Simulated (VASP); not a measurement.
A run of VASP 6.6.1:

INCAR

```
SYSTEM = TaC
  PREC = Accurate
  ENCUT = 700
  EDIFF = 1E-6
  ISMEAR = 0
  SIGMA = 0.05
  LREAL = .False.
  LASPH = .True.
  NELM = 120
  ALGO = Normal
  ISIF = 2
  LWAVE = .False.
  LCHARG = .False.
  GGA = CA
  NBANDS = 16
  GGA_COMPAT = .False.
```

The input KPOINTS:

```
Automatic mesh
0
Gamma
  10 10 10
  0 0 0
```

Contents of POSCAR:

```
TaC
1.0
    0.0000000000      2.1767135451      2.1767135451
    2.1767135451      0.0000000000      2.1767135451
    2.1767135451      2.1767135451      0.0000000000
Ta C
1 1
Direct
    0.0000000000      0.0000000000      0.0000000000
    0.5000000000      0.5000000000      0.5000000000
```

Potentials or basis: VASP PAW LDA potentials, release 64 (Ta_sv_GW, C).

Launch:

```sh
$ cat potpaw_LDA.64/Ta_sv_GW/POTCAR potpaw_LDA.64/C/POTCAR > POTCAR
$ mpirun -np 1 vasp_std > vasp.out
```

Hardware: 1 thread of AMD EPYC 7R13 Processor (Zen 3) (shared host).

Estimate the wall time of this run.

Run time: 20 s on 1 thread of AMD EPYC 7R13 Processor (Zen 3), on a shared host, peak memory 0.14 GiB. Counts: scf iterations 13, k points 47.
